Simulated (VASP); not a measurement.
Input of a VASP 6.6.1 run:

Contents of INCAR:

```
PREC = Accurate
ENCUT = 600
EDIFF = 1E-6
ISMEAR = 0
SIGMA = 0.05
LREAL = False
LASPH = True
NELM = 200
ALGO = Normal
ISIF = 2
LWAVE = False
LCHARG = False
GGA = PS
NBANDS = 28
GGA_COMPAT = False
LMAXMIX = 6
```

KPOINTS

```
regular mesh
0
Gamma
  6 6 4
```

Contents of POSCAR:

```
Ac2TeO2
1.0
    4.2516603285      0.0000000000      0.0000000000
   -2.1258301642      3.6820458527      0.0000000000
    0.0000000000      0.0000000000      7.7627079566
Ac O Te
2 2 1
Direct
    0.3333333333      0.6666666667      0.2994104085
    0.6666666667      0.3333333333      0.7005895915
    0.3333333333      0.6666666667      0.6172229442
    0.6666666667      0.3333333333      0.3827770558
    0.0000000000      0.0000000000      0.0000000000
```

Potentials or basis: VASP PAW PBE potentials, release 64 (Ac, O, Te).

Run with:

```console
$ cat potpaw_PBE.64/Ac/POTCAR potpaw_PBE.64/O/POTCAR potpaw_PBE.64/Te/POTCAR > POTCAR
$ mpirun -np 1 vasp_std > vasp.out
```

(1) Predict the band gap on the k mesh.

(2) What does it give for the pressure?

## Answers

(1) 1.07 eV (least direct gap 1.17 eV).

(2) -0.3 GPa.

Caveat: the PAW data sets were made with another functional, which shifts forces and pressure a little; spin-orbit coupling is left out, which moves the levels of the heavy elements.

The PBEsol single point behind this (5 atoms in its input) took 2.5 min of wall time on one MPI rank of Intel Xeon 6975P-C (Granite Rapids). The host was shared with other jobs, which can slow a run.
